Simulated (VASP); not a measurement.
Set up this calculation in VASP 6.6.1, as the native input.

```yaml
Task: single point
Functional: PBE
Dispersion: D3(BJ)
Potentials_or_basis: VASP PAW PBE potentials, release 64 (W_sv, F)
Cutoff: 520 eV
k_mesh: 11 × 11 × 11
Occupations: fermi-dirac, width 0.05 eV
Spin: no spin polarisation
Dipole_correction: no
Further_INCAR_settings: ALGO = Normal; EDIFF = 1e-07; NBANDS = 18
```

The structure of WF lies in POSCAR:

```
WF
1.0
    1.3614549548      0.7860379084      4.6347538855
   -1.3614549548      0.7860379084      4.6347538855
    0.0000000000     -1.5720712456      4.6347546607
W F
1 1
Direct
    0.8076562443      0.8076562443      0.8076562443
    0.9435837557      0.9435837557      0.9435837557
```

The input as run:

INCAR

```
SYSTEM = WF
ALGO = Normal
EDIFF = 1E-7
ENCUT = 520
GGA = PE
ISIF = 2
ISMEAR = -1
IVDW = 12
LASPH = .TRUE.
LCHARG = .FALSE.
LREAL = .FALSE.
LWAVE = .FALSE.
NBANDS = 18
NELM = 100
PREC = Accurate
SIGMA = 0.05
```

KPOINTS

```
k-points
0
G
  11 11 11
  0 0 0
```

Potentials or basis: VASP PAW PBE potentials, release 64 (W_sv, F).

Command:

```bash
$ cat potpaw_PBE.64/W_sv/POTCAR potpaw_PBE.64/F/POTCAR > POTCAR
$ mpirun -np 1 vasp_std > vasp.out
```

Results of the run:

```yaml
Pressure: 0.7 GPa
Largest_force: 0.356 eV/Å
Band_gap_on_the_k_mesh: zero (an odd number of electrons rules out a gap without spin polarisation)
Dispersion_energy_per_atom: -0.269 eV
```

Caveat: three body term missing; spin-orbit coupling is left out, which moves the levels of the heavy elements; an odd number of electrons without spin polarisation forces a metal; a magnetic or distorted state may lie lower.

Wall time 2.5 min on 1 thread of Intel(R) Xeon(R) 6975P-C (Granite Rapids), with other jobs on the host, peak memory 0.26 GiB.
